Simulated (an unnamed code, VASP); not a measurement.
**HfC in VASP and in the unnamed code**

The input INCAR:

```
  ALGO = Normal
  EDIFF = 1E-6
  EDIFFG = -0.005
  ENCUT = 600
  GGA = PE
  IBRION = 2
  ISIF = 3
  ISMEAR = -1
  LASPH = T
  LCHARG = F
  LREAL = F
  LWAVE = F
  NELM = 80
  NSW = 60
  PREC = Accurate
  SIGMA = 0.08
```

Contents of KPOINTS:

```
k-points
0
Gamma
  14 14 13
```

POSCAR

```
HfC
1.0
    3.0324939181      0.0000000000      0.0000000000
   -1.5162469591      2.6262167699      0.0000000000
    0.0000000000      0.0000000000      2.9718440398
Hf C
1 1
Direct
    0.0000000000      0.0000000000      0.0000000000
    0.3333333333      0.6666666667      0.5000000000
```

Input for the unnamed code:

```yaml
crystal:
  lattice:
    - [3.0324939181, 0.0, 0.0]
    - [-1.5162469591, 2.6262167699, 0.0]
    - [0.0, 0.0, 2.9718440398]
  atoms:
    - { symbol: Hf, position: [0.0, 0.0, 0.0] }
    - { symbol: C, position: [0.3333333333, 0.6666666667, 0.5] }
kpoints:
  mp_grid: { grid: [14, 14, 13] }
scf:
  occupations: { method: fermi_dirac, width: 0.08 }
hamiltonian:
  xc: pbe
  pseudopotentials: { kind: paw }
output:
  forces: true
  stress: true
relax:
  f_tol: 0.005
  max_steps: 40
  cell: {}
```

Alike in both runs: task relaxation of cell and atoms; functional PBE; k mesh 14 × 14 × 13; occupations fermi-dirac, width 0.08 eV; no spin polarisation.

|  | VASP | unnamed code |
| --- | --- | --- |
| version | VASP 6.6.1 | unnamed code |
| potentials or method | VASP PAW PBE potentials, release 64 (Hf_pv, C) | PAW with the unnamed code's default frozen-core files, scalar-relativistic |
| plane-wave cutoff (eV) | 600 | 420 |
| valence electrons in the cell | 14 | 30 |

The unnamed code gave:

| Property | Result |
| --- | --- |
| relaxed volume (Å³/atom) | 13.21 |
| relaxed length of the cell vector where the two differ most in proportion (Å) | 2.914 |

Task: What did VASP give for the same quantities?

Result: Relaxed volume (Å³/atom): 13.16; relaxed length of the cell vector where the two differ most in proportion (Å): 2.908.

VASP's potentials hold 14 valence electrons a cell and the unnamed code's 30, so a difference there can come from the potentials and not from the codes.

Neither program's run includes spin-orbit coupling.

Cost of the runs:

|  | VASP | unnamed code |
| --- | --- | --- |
| wall time | not given | 54 s |
| run on | 1 core | 1 thread |
| processor | Intel Xeon Platinum 8488C (Sapphire Rapids) | Arm Neoverse V2 |
| launch command | `mpirun -np 1 vasp_std > vasp.out` | `dft run input.yaml --threads 1 --pin off --max-ram 2048MiB --backend cpu --events-out ev --progress --plain --runs-dir out` |

Each time is that of a single run on a shared host, so it is rough. The unnamed code's time covers its whole relaxation, of 8 steps. The unnamed code was a development build.
